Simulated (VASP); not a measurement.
# Au (Fm-3m) in VASP: a series of runs

Au is run at these levels: PBEsol; tasks: single point.

All numbers are computed with VASP 6.6.1; they aren't measurements. Logs are shortened: lines on timing, memory, paths and dates and some standing lists are left out, and cuts for length are marked.

### 1 The cell of the first run

The structure is cubic, space group Fm-3m (No. 225). The conventional cell has a = 3.440 Å, b = 3.440 Å, c = 3.440 Å, α = 90.00°, β = 90.00°, γ = 90.00°. Within 3.2 Å of Au (site symmetry m-3m) lie 12 Au at 2.43 Å.

### 2 Single point, PBEsol (10.17 Å³/atom)

File INCAR:

```
SYSTEM = Au
PREC = Accurate
ENCUT = 500
EDIFF = 1E-6
ISMEAR = 0
SIGMA = 0.05
LREAL = .False.
LASPH = .True.
NELM = 120
ALGO = Normal
ISIF = 2
LWAVE = .False.
LCHARG = .False.
GGA = PS
NBANDS = 12
GGA_COMPAT = .False.
```

File KPOINTS:

```
Automatic mesh
0
Gamma
  22 22 22
  0 0 0
```

File POSCAR:

```
Au
1.0
    0.0000000000      1.7197592046      1.7197592046
    1.7197592046      0.0000000000      1.7197592046
    1.7197592046      1.7197592046      0.0000000000
Au
1
Direct
    0.0000000000      0.0000000000      0.0000000000
```

Potentials or basis: VASP PAW PBE potentials, release 64 (Au).

Launch:

```
cat potpaw_PBE.64/Au/POTCAR > POTCAR
mpirun -np 1 vasp_std > vasp.out
```

OUTCAR:

```text
SYSTEM = Au
   PREC = Accurate
   ENCUT = 500
   EDIFF = 1E-6
   ISMEAR = 0
   LREAL = .False.
   LASPH = .True.
   NELM = 120
   ISIF = 2
   GGA = PS

 ion  position               nearest neighbor table
   1  0.000  0.000  0.000-

  LATTYP: Found a face centered cubic cell.
 ALAT       =     3.4395184092

  Lattice vectors:

 A1 = (   0.0000000000,   1.7197592046,   1.7197592046)
 A2 = (   1.7197592046,   0.0000000000,   1.7197592046)
 A3 = (   1.7197592046,   1.7197592046,   0.0000000000)

Analysis of symmetry for initial positions (statically):
=====================================================================
 Subroutine PRICEL returns:
 Original cell was already a primitive cell.

 Routine SETGRP: Setting up the symmetry group for a
 face centered cubic supercell.

 Subroutine GETGRP returns: Found 48 space group operations
 (whereof 48 operations were pure point group operations)
 out of a pool of 48 trial point group operations.

The static configuration has the point symmetry O_h .

Analysis of symmetry for dynamics (positions and initial velocities):
=====================================================================
 Subroutine PRICEL returns:
 Original cell was already a primitive cell.

 Routine SETGRP: Setting up the symmetry group for a
 face centered cubic supercell.

 Subroutine GETGRP returns: Found 48 space group operations
 (whereof 48 operations were pure point group operations)
 out of a pool of 48 trial point group operations.

The dynamic configuration has the point symmetry O_h .

 Subroutine INISYM returns: Found 48 space group operations
 (whereof 48 operations are pure point group operations),
 and found     1 'primitive' translations

----------------------------------------------------------------------------------------

                                     Primitive cell

  volume of cell :      10.1726

  direct lattice vectors                    reciprocal lattice vectors
     0.000000000  1.719759205  1.719759205    -0.290738377  0.290738377  0.290738377
     1.719759205  0.000000000  1.719759205     0.290738377 -0.290738377  0.290738377
     1.719759205  1.719759205  0.000000000     0.290738377  0.290738377 -0.290738377

  length of vectors
     2.432106791  2.432106791  2.432106791     0.503573641  0.503573641  0.503573641

  position of ions in fractional coordinates (direct lattice)
     0.000000000  0.000000000  0.000000000

  ion indices of the primitive-cell ions
   primitive index   ion index
                 1           1

----------------------------------------------------------------------------------------

 KPOINTS: Automatic mesh

Automatic generation of k-mesh.
 Grid dimensions read from file:
 generate k-points for:   22   22   22

 Generating k-lattice:

  Cartesian coordinates                     Fractional coordinates (reciprocal lattice)
    -0.013215381  0.013215381  0.013215381     0.045454545  0.000000000  0.000000000
     0.013215381 -0.013215381  0.013215381     0.000000000  0.045454545  0.000000000
     0.013215381  0.013215381 -0.013215381     0.000000000  0.000000000  0.045454545

  Length of vectors
     0.022889711  0.022889711  0.022889711

  Shift w.r.t. Gamma in fractional coordinates (k-lattice)
     0.000000000  0.000000000  0.000000000

 Subroutine IBZKPT returns following result:
 ===========================================

 Found    328 irreducible k-points:

 Following reciprocal coordinates:
            Coordinates               Weight
  0.000000  0.000000  0.000000      1.000000
  0.045455  0.000000  0.000000      8.000000
  0.090909  0.000000  0.000000      8.000000
  0.136364  0.000000  0.000000      8.000000
  0.181818  0.000000  0.000000      8.000000
  0.227273  0.000000  0.000000      8.000000
[... 16 lines left out ...]
  0.500000  0.045455  0.000000     24.000000
 -0.454545  0.045455  0.000000     24.000000
 [... further k-points ...]
   k-points           NKPTS =    328   k-points in BZ     NKDIM =    328   number of bands    NBANDS=     12
   number of dos      NEDOS =    301   number of ions     NIONS =      1
   total plane-waves  NPLWV =   5832
   dimension x,y,z NGX =    18 NGY =   18 NGZ =   18
   dimension x,y,z NGXF=    36 NGYF=   36 NGZF=   36
   ions per type =               1
   NGX,Y,Z   is equivalent  to a cutoff of  12.30, 12.30, 12.30 a.u.
   NGXF,Y,Z  is equivalent  to a cutoff of  24.61, 24.61, 24.61 a.u.
 SYSTEM =  Au
   PREC   = accura    normal or accurate (medium, high low for compatibility)
   ISTART =      0    job   : 0-new  1-cont  2-samecut
   ICHARG =      2    charge: 1-file 2-atom 10-const
   ISPIN  =      1    spin polarized calculation?
   LNONCOLLINEAR =      F non collinear calculations
   LSORBIT =      F    spin-orbit coupling
   LASPH  =      T    aspherical Exc in radial PAW
   ENCUT  =  500.0 eV  36.75 Ry    6.06 a.u.   4.43  4.43  4.43*2*pi/ulx,y,z
   NELM   =    120;   NELMIN=  2; NELMDL= -5     # of ELM steps
   EDIFF  = 0.1E-05   stopping-criterion for ELM
   LREAL  =      F    real-space projection
   EDIFFG = 0.1E-04   stopping-criterion for IOM
   NSW    =      0    number of steps for IOM
   IBRION =     -1    ionic relax: 0-MD 1-quasi-New 2-CG
   NFREE  =      0    steps in history (QN), initial steepest desc. (CG)
   ISIF   =      2    stress and relaxation
   ISYM   =      2    0-nonsym 1-usesym 2-fastsym
   POTIM  = 0.5000    time-step for ionic-motion
   TEBEG  =    0.0;   TEEND  =   0.0 temperature during run
   PSTRESS=    0.0 pullay stress
   NELECT =      11.0000    total number of electrons
   NUPDOWN=      -1.0000    fix difference up-down
   EMIN   =  10.00;   EMAX   =-10.00  energy-range for DOS
   EFERMI =   0.00;   METHOD = LEGACY
   ISMEAR =     0;   SIGMA  =   0.05  broadening in eV -4-tet -1-fermi 0-gaus
   EFERMI_NEDOS =   21; number of points for ismear=-14 and -15
   IALGO  =     38    algorithm
   IMIX   =      4    mixing-type and parameters
     AMIX     =   0.40;   BMIX     =  1.00
     AMIX_MAG =   1.60;   BMIX_MAG =  1.00
  volume/ion in A,a.u.               =      10.17        68.65
  Fermi-wavevector in a.u.,A,eV,Ry     =   1.680331  3.175365 38.416201  2.823511
  Thomas-Fermi vector in A             =   2.764084
   LORBIT       =      0    0 simple, 1 ext, 2 COOP (PROOUT), +10 PAW based schemes
   GGA     = PS    functional components
   LHFCALC =     F    Hartree Fock is set to
   AEXX    =    0.0000 exact exchange contribution
   IVDW    =     0    specifies the selected vdW correction
   LEPSILON=     F    determine dielectric tensor
   LRPA    =     F    only Hartree local field effects (RPA)
 non-spin polarized calculation
 Gauss-broadening in eV      SIGMA  =   0.05
  energy-cutoff  :      500.00
  volume of cell :       10.17
 maximum number of plane-waves:       271
 NGX is ok and might be reduce to    18

 number of electron      11.0000000 magnetization

 Free energy of the ion-electron system (eV)
  ---------------------------------------------------
  ext. energy  EPLUGINS =         0.00000000
  ---------------------------------------------------
  free energy    TOTEN  =         0.72445067 eV

  energy without entropy =        0.72481943  energy(sigma->0) =        0.72463505

 E-fermi :  21.5353     XC(G=0): -16.1140

 val. band max:       21.5318644313   @ k =  -0.2727   0.2273   0.0909
 cond. band min:      21.5642072493   @ k =  -0.2727   0.2273   0.0455
 fundamental gap:      0.0323428180
 Fermi energy:        21.5353183068

 k-point     1 :       0.0000    0.0000    0.0000
  band No.  band energies     occupation
      1       4.0136      2.00000
      2      12.0083      2.00000
      3      12.0083      2.00000
      4      12.0083      2.00000
      5      15.6747      2.00000
      6      15.6747      2.00000
      7      32.7847      0.00000
      8      40.0197      0.00000
      9      40.0197      0.00000
     10      40.0197      0.00000
     11      46.9173      0.00000
     12      56.4872      0.00000

 k-point     2 :       0.0455    0.0000    0.0000
  band No.  band energies     occupation
      1       4.1366      2.00000
      2      11.9402      2.00000
      3      12.0630      2.00000
      4      12.0630      2.00000
      5      15.6346      2.00000
      6      15.6346      2.00000
      7      33.0088      0.00000
      8      39.4749      0.00000
      9      40.2347      0.00000
     10      40.2347      0.00000
     11      47.6257      0.00000
     12      56.4236      0.00000

 k-point     3 :       0.0909    0.0000    0.0000
  band No.  band energies     occupation
      1       4.4944      2.00000
      2      11.7599      2.00000
      3      12.2137      2.00000
      4      12.2137      2.00000
      5      15.5350      2.00000
      6      15.5350      2.00000
      7      33.6444      0.00000
      8      38.2743      0.00000
      9      40.8685      0.00000
     10      40.8685      0.00000
     11      49.2698      0.00000
     12      55.8945      0.00000
[... 286 lines left out ...]
 k-point    23 :       0.5000    0.0455    0.0000
  band No.  band energies     occupation
      1       6.9669      2.00000
      2      11.7312      2.00000
      3      11.9317      2.00000
      4      16.3855      2.00000
      5      18.5996      2.00000
      6      19.3226      2.00000
      7      28.0277      0.00000
      8      32.7194      0.00000
      9      40.8956      0.00000
     10      40.9600      0.00000
     11      54.7825      0.00000
     12      55.1459      0.00000

 k-point    24 :      -0.4545    0.0455    0.0000
  band No.  band energies     occupation
      1       6.9766      2.00000
      2      11.7591      2.00000
      3      11.9291      2.00000
      4      16.3008      2.00000
      5      18.3991      2.00000
      6      19.3439      2.00000
      7      28.1958      0.00000
      8      32.7945      0.00000
      9      40.8043      0.00000
     10      41.2723      0.00000
     11      54.0952      0.00000
     12      55.2180      0.00000

 [... further k-points ...]

------------------------ aborting loop because EDIFF is reached ----------------------------------------

  FORCE on cell =-STRESS in cart. coord.  units (eV):
  Direction    XX          YY          ZZ          XY          YZ          ZX
  --------------------------------------------------------------------------------------
  -------------------------------------------------------------------------------------
  Total       23.7232022     23.7232022     23.7232022      0.0000000      0.0000000     -0.0000000
  in kB     3736.3794073   3736.3794073   3736.3794073      0.0000000      0.0000000     -0.0000000
  external PRESSURE =    3736.3794073 kB  Pullay stress =       0.0000000 kB

 VOLUME and BASIS-vectors are now :
 -----------------------------------------------------------------------------
  energy-cutoff  :      500.00
  volume of cell :       10.17
      direct lattice vectors                 reciprocal lattice vectors
     0.000000000  1.719759205  1.719759205    -0.290738377  0.290738377  0.290738377
     1.719759205  0.000000000  1.719759205     0.290738377 -0.290738377  0.290738377
     1.719759205  1.719759205  0.000000000     0.290738377  0.290738377 -0.290738377

 POSITION                                       TOTAL-FORCE (eV/Angst)
 -----------------------------------------------------------------------------------
      0.00000      0.00000      0.00000         0.000000      0.000000     -0.000000
 -----------------------------------------------------------------------------------
    total drift:                                0.000000      0.000000      0.000000

  FREE ENERGIE OF THE ION-ELECTRON SYSTEM (eV)
  ---------------------------------------------------
  free  energy   TOTEN  =         0.7244506694 eV

  energy  without entropy=        0.7248194340  energy(sigma->0) =        0.72463505
```

Run time: 44 s. Hardware: 1 thread of Intel Xeon 8481C, shared host; peak memory 0.15 GiB.

Results:

```yaml
Free_energy: 0.7245 eV
Pressure: 373.6 GPa
Band_gap_on_the_k_mesh: zero (an odd number of electrons rules out a gap without spin polarisation)
```

Levels at points of the mesh, in eV from the Fermi level:
```tsv
k point	band 3	band 4	band 5	band 6	band 7	band 8	band 9	band 10
(0.00, 0.00, 0.00)	-9.53	-9.53	-5.86	-5.86	11.25	18.48	18.48	18.48
(0.50, 0.00, 0.00)	-9.70	-4.37	-2.94	-2.94	6.51	10.93	19.41	19.41
(0.50, 0.50, 0.00)	-3.00	-2.11	-2.11	-1.10	10.45	10.45	11.03	22.89
```

Caveat: the cell stands under pressure; the PAW data sets were made with another functional, which shifts forces and pressure a little; spin-orbit coupling is left out, which moves the levels of the heavy elements.

### 3 Single point, PBEsol (13.56 Å³/atom)

This run uses another cell than the first one, of 13.56 Å³/atom.

File INCAR:

```
PREC     = Accurate       # precision mode
ENCUT    = 500            # plane-wave cutoff, eV
EDIFF    = 1E-6           # SCF threshold, eV
ISMEAR   = 0              # smearing method
SIGMA    = 0.05           # smearing width, eV
LREAL    = F              # projectors in reciprocal space
LASPH    = T              # aspherical terms in the spheres
NELM     = 120            # most SCF steps
ALGO     = Normal         # electronic algorithm
ISIF     = 2              # what is computed and relaxed
LWAVE    = F              # write WAVECAR
LCHARG   = F              # write CHGCAR
GGA      = PS             # functional
NBANDS   = 12             # bands
GGA_COMPAT= F
```

File KPOINTS:

```
Automatic mesh
0
Gamma
  22 22 22
```

File POSCAR:

```
Au
1.0
    0.0000000000      1.8928399263      1.8928399263
    1.8928399263      0.0000000000      1.8928399263
    1.8928399263      1.8928399263      0.0000000000
Au
1
Direct
    0.0000000000      0.0000000000      0.0000000000
```

Potentials or basis: VASP PAW PBE potentials, release 64 (Au).

Launch:

```
cat potpaw_PBE.64/Au/POTCAR > POTCAR
mpirun -np 1 vasp_std > vasp.out
```

OUTCAR:

```text
PREC = Accurate
   ENCUT = 500
   EDIFF = 1E-6
   ISMEAR = 0
   LREAL = F
   LASPH = T
   NELM = 120
   ISIF = 2
   GGA = PS

 ion  position               nearest neighbor table
   1  0.000  0.000  0.000-

  LATTYP: Found a face centered cubic cell.
 ALAT       =     3.7856798526

  Lattice vectors:

 A1 = (   0.0000000000,   1.8928399263,   1.8928399263)
 A2 = (   1.8928399263,   0.0000000000,   1.8928399263)
 A3 = (   1.8928399263,   1.8928399263,   0.0000000000)
[... 537 lines left out ...]
     11      41.8792      0.00000
     12      42.2746      0.00000

 [... further k-points ...]

------------------------ aborting loop because EDIFF is reached ----------------------------------------

  FORCE on cell =-STRESS in cart. coord.  units (eV):
  Direction    XX          YY          ZZ          XY          YZ          ZX
  --------------------------------------------------------------------------------------
  -------------------------------------------------------------------------------------
  Total        6.3643498      6.3643498      6.3643498      0.0000000      0.0000000     -0.0000000
  in kB      751.7838061    751.7838061    751.7838061      0.0000000      0.0000000     -0.0000000
  external PRESSURE =     751.7838061 kB  Pullay stress =       0.0000000 kB

 VOLUME and BASIS-vectors are now :
 -----------------------------------------------------------------------------
  energy-cutoff  :      500.00
  volume of cell :       13.56
      direct lattice vectors                 reciprocal lattice vectors
     0.000000000  1.892839926  1.892839926    -0.264153346  0.264153346  0.264153346
     1.892839926  0.000000000  1.892839926     0.264153346 -0.264153346  0.264153346
     1.892839926  1.892839926  0.000000000     0.264153346  0.264153346 -0.264153346

 POSITION                                       TOTAL-FORCE (eV/Angst)
 -----------------------------------------------------------------------------------
      0.00000      0.00000      0.00000         0.000000      0.000000      0.000000
 -----------------------------------------------------------------------------------
    total drift:                                0.000000     -0.000000      0.000000

  FREE ENERGIE OF THE ION-ELECTRON SYSTEM (eV)
  ---------------------------------------------------
  free  energy   TOTEN  =        -3.2949925342 eV

  energy  without entropy=       -3.2946739265  energy(sigma->0) =       -3.29483323
```

OSZICAR:

```text
N       E                     dE             d eps       ncg     rms          rms(c)
DAV:   1     0.505431508626E+02    0.50543E+02   -0.56062E+03  8048   0.815E+02
DAV:   2    -0.286981035790E+01   -0.53413E+02   -0.50963E+02  9388   0.197E+02
DAV:   3    -0.360151345626E+01   -0.73170E+00   -0.73015E+00  9524   0.217E+01
DAV:   4    -0.360366087052E+01   -0.21474E-02   -0.21473E-02  9520   0.136E+00
DAV:   5    -0.360367301479E+01   -0.12144E-04   -0.12142E-04  9772   0.933E-02    0.196E+01
DAV:   6    -0.334439427555E+01    0.25928E+00   -0.46961E-01  8888   0.596E+00    0.115E+01
DAV:   7    -0.329944366982E+01    0.44951E-01   -0.14191E-01  9168   0.322E+00    0.286E+00
DAV:   8    -0.329498750828E+01    0.44562E-02   -0.10024E-02  8616   0.948E-01    0.303E-01
DAV:   9    -0.329498998256E+01   -0.24743E-05   -0.28374E-05  9676   0.519E-02    0.166E-02
DAV:  10    -0.329499239691E+01   -0.24144E-05   -0.14235E-06  9424   0.745E-03    0.684E-03
DAV:  11    -0.329499253421E+01   -0.13729E-06   -0.53612E-08  5232   0.213E-03
   1 F= -.32949925E+01 E0= -.32948332E+01  d E =-.318608E-03
```

It took 37 s on 1 thread of Intel Xeon 8481C, shared host; peak memory 0.16 GiB.

Results:

```yaml
Free_energy: -3.2950 eV
Pressure: 75.2 GPa
Band_gap_on_the_k_mesh: zero (an odd number of electrons rules out a gap without spin polarisation)
```

Levels at points of the mesh, in eV from the Fermi level:
```
           k point  band 3  band 4  band 5  band 6  band 7  band 8  band 9  band 10
(0.00, 0.00, 0.00)   -6.31   -6.31   -4.04   -4.04   13.71   19.05   19.05    19.05
(0.50, 0.00, 0.00)   -6.38   -2.34   -2.24   -2.24    4.35   13.22   18.52    18.52
(0.50, 0.50, 0.00)   -2.29   -1.75   -1.75    0.13    7.74   10.39   10.39    19.67
```

Caveat: the cell stands under pressure; the PAW data sets were made with another functional, which shifts forces and pressure a little; spin-orbit coupling is left out, which moves the levels of the heavy elements.

### 4 Single point, PBEsol (15.26 Å³/atom)

This run uses another cell than the first one, of 15.26 Å³/atom.

File INCAR:

```
PREC = Accurate
ENCUT = 500
EDIFF = 1E-6
ISMEAR = 0
SIGMA = 0.05
LREAL = F
LASPH = T
NELM = 120
ALGO = Normal
ISIF = 2
LWAVE = F
LCHARG = F
GGA = PS
NBANDS = 12
GGA_COMPAT = F
```

File KPOINTS:

```
regular mesh
0
Gamma
  22 22 22
```

File POSCAR:

```
Au
1.0
    0.0000000000      1.9686328552      1.9686328552
    1.9686328552      0.0000000000      1.9686328552
    1.9686328552      1.9686328552      0.0000000000
Au
1
Direct
    0.0000000000      0.0000000000      0.0000000000
```

Launch:

```
cat potpaw_PBE.64/Au/POTCAR > POTCAR
mpirun -np 1 vasp_std > vasp.out
```

Wall time 34 s (1 thread of Intel Xeon 8481C, shared host); peak memory 0.17 GiB.

It converged, with:

```yaml
Free_energy: -3.8006 eV
Pressure: 25.6 GPa
Band_gap_on_the_k_mesh: zero (an odd number of electrons rules out a gap without spin polarisation)
```

Levels at points of the mesh, in eV from the Fermi level:
```
           k point  band 2  band 3  band 4  band 5  band 6  band 7  band 8  band 9  band 10  band 11
(0.00, 0.00, 0.00)   -5.33   -5.33   -5.33   -3.48   -3.48   14.28   18.92   18.92    18.92    24.16
(0.50, 0.00, 0.00)   -5.38   -5.38   -2.02   -2.02   -1.57    3.70   13.75   17.89    17.89    26.64
(0.50, 0.50, 0.00)   -7.82   -2.06   -1.62   -1.62    0.63    6.71   10.26   10.26    18.41    21.40
```

Caveat: the cell stands under pressure; the PAW data sets were made with another functional, which shifts forces and pressure a little; spin-orbit coupling is left out, which moves the levels of the heavy elements.

### 5 Overview

```tsv
cell	gap on the mesh (eV)	pressure (GPa)
a = 2.432 Å, angles 60.0°, 1 atom	none	373.6
a = 2.677 Å, angles 60.0°, 1 atom	none	75.2
a = 2.784 Å, angles 60.0°, 1 atom	none	25.6
```

Alike in all rows: task single point; level PBEsol; potentials or basis VASP PAW PBE potentials, release 64 (Au); no spin polarisation; k mesh 22 × 22 × 22; cutoff (eV) 500; smearing gaussian 0.05 eV.

Caveats: the cell stands under pressure; the PAW data sets were made with another functional, which shifts forces and pressure a little; spin-orbit coupling is left out, which moves the levels of the heavy elements.

Total energies depend on the potentials used, so only differences within one code and one set of settings carry meaning.

The gap in the log of VASP goes by the Fermi energy; the results here count the filled bands.